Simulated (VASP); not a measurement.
Set up this calculation in VASP 6.6.1, as the native input.

- Task: single point
- Functional: PBEsol
- Dispersion: D3(BJ)
- Potentials or basis: VASP PAW PBE potentials, release 64 (Cd, Se)
- Cutoff: 500 eV
- k mesh: 5 × 5 × 3
- Occupations: fermi-dirac, width 0.01 eV
- Spin: no spin polarisation
- Dipole correction: no
- Further INCAR settings: ALGO = Normal; EDIFF = 1e-06; NBANDS = 26

The structure of CdSe lies in POSCAR:

```
CdSe
1.0
    4.3000000000      0.0000000000      0.0000000000
   -2.1500000000      3.7239100000      0.0000000000
    0.0000000000      0.0000000000      7.0200000000
Cd Se
2 2
Direct
    0.3333333333      0.6666666667      0.0000000000
    0.6666666667      0.3333333333      0.5000000000
    0.3333333333      0.6666666667      0.3850000000
    0.6666666667      0.3333333333      0.8850000000
```

These files were run (other wordings do the same):

INCAR

```
ALGO = Normal
EDIFF = 1E-6
ENCUT = 500
GGA = PS
GGA_COMPAT = False
ISIF = 2
ISMEAR = -1
IVDW = 12
LASPH = True
LCHARG = True
LELF = True
LREAL = False
LVHAR = True
LWAVE = False
NBANDS = 26
NELM = 120
PREC = Accurate
SIGMA = 0.01
```

KPOINTS

```
k-points
0
Gamma
  5 5 3
```

Potentials or basis: VASP PAW PBE potentials, release 64 (Cd, Se).

Command:

```bash
$ cat potpaw_PBE.64/Cd/POTCAR potpaw_PBE.64/Se/POTCAR > POTCAR
$ mpirun -np 1 vasp_std > vasp.out
```

Results of the run:

| Quantity | Value |
| --- | --- |
| Pressure | -1.2 GPa |
| Largest force | 0.279 eV/Å |
| Band gap on the k mesh | 0.58 eV |
| Dispersion energy per atom | -0.295 eV |

Caveat: three body term missing; semilocal functionals underestimate gaps, and a narrow one can read as zero; the PAW data sets were made with another functional, which shifts forces and pressure a little.

It took 48 s on 1 thread of Intel Xeon 8259CL, with other jobs on the host, peak memory 0.23 GiB.
